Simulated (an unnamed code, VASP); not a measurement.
# One calculation of KAg, two programs

```
CELL_PARAMETERS angstrom
3.86421 0.00000 0.00000
0.00000 3.86421 0.00000
0.00000 0.00000 3.86421
ATOMIC_POSITIONS crystal
K 0.00000 0.00000 0.00000
Ag 0.50000 0.50000 0.50000
```

Alike in both runs: task relaxation of cell and atoms; functional PBE; k mesh 14 × 14 × 14; occupations gaussian, width 0.1 eV; no spin polarisation.

|  | VASP | unnamed code |
| --- | --- | --- |
| version | VASP 6.6.1 | unnamed code |
| potentials or method | VASP PAW PBE potentials, release 64 (K_sv, Ag), cutoff 600 eV | scalar-relativistic, plane waves, PAW |
| valence electrons in the cell | 20 | 28 |

The unnamed code gave:

| Quantity | Value |
| --- | --- |
| gap on the k mesh at the Fermi level, each at its own relaxed structure (eV) | none |
| relaxed volume (Å³/atom) | 35.08 |
| relaxed cell length with the largest relative difference (Å) | 4.124 |

Task: Estimate VASP's values.

Result: gap on the k mesh at the Fermi level, each at its own relaxed structure (eV): none; relaxed volume (Å³/atom): 35.01; relaxed cell length with the largest relative difference (Å): 4.122.

A gap of «none» marks a metal or a gap that the smearing closes. VASP's potentials hold 20 valence electrons a cell and the unnamed code's 28, so a difference there can come from the potentials and not from the codes.

Noted on VASP's run: the volume moved by over 15 %.

How long it took:

- unnamed code: 20 s of wall time on 1 thread of an Intel Xeon 6975P-C (Granite Rapids), started by `dft run input.yaml --threads 1 --pin off --max-ram 2560MiB --backend cpu --events-out ev --progress --plain --runs-dir out`.

Each time is that of a single run on a host shared with other jobs, which can slow it. The unnamed code's time covers its whole relaxation, of 6 steps. The unnamed code was a development build. These times show the scale of the cost.
